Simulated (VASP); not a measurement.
The system is FeO.

```xyz
2
Lattice="0.0000 2.1554 2.1554 2.1554 0.0000 2.1554 2.1554 2.1554 0.0000" Properties=species:S:1:pos:R:3 pbc="T T T"
Fe    0.0000    0.0000    0.0000
O     2.1554    2.1554    2.1554
```

- Program: VASP 6.6.1
- Task: relaxation of cell and atoms
- Functional: PBE
- Dispersion: D3(BJ)
- Potentials or basis: VASP PAW PBE potentials, release 64 (Fe, O)
- Cutoff: 600 eV
- k mesh: 11 × 11 × 11
- Occupations: fermi-dirac, width 0.05 eV
- Spin: collinear spin, ferromagnetic start
- Starting moments: [3.0, 0.0] μB

At the start: pressure -3.6 GPa; volume 10.01 Å³/atom.

Q: Where does the relaxation end?

A: Over 3 steps the energy falls by 2.2 meV/atom and the volume is 9.82 Å³/atom (-1.9 %); space group Fm-3m (No. 225, to 0.1 Å) before and after; moment 4.00 μB per cell.

The path:
| step | energy change (eV) | largest force (eV/Å) | pressure (GPa) | volume (Å³) |
| --- | --- | --- | --- | --- |
| 1 | 0.0000 | 0.0000 | -3.64 | 20.03 |
| 2 | -0.0020 | 0.0000 | 2.78 | 19.37 |
| 3 | -0.0044 | 0.0000 | 0.00 | 19.65 |

Final structure:
```
Fe O
1.0
     0.00000    2.14169    2.14169
     2.14169    0.00000    2.14169
     2.14169    2.14169    0.00000
Fe O
1 1
Direct
  0.00000 0.00000 0.00000
  0.50000 0.50000 0.50000
```

Caveat: a cell with one magnetic atom can't hold antiferromagnetic order, which such compounds often take.

Cost: the PBE+D3(BJ) cell relaxation behind this (2 atoms in its input) needed 1.8 min (wall time) on one MPI rank of Intel Xeon 8259CL. Command: `mpirun -np 1 vasp_std > vasp.out`. The host was shared with other jobs.
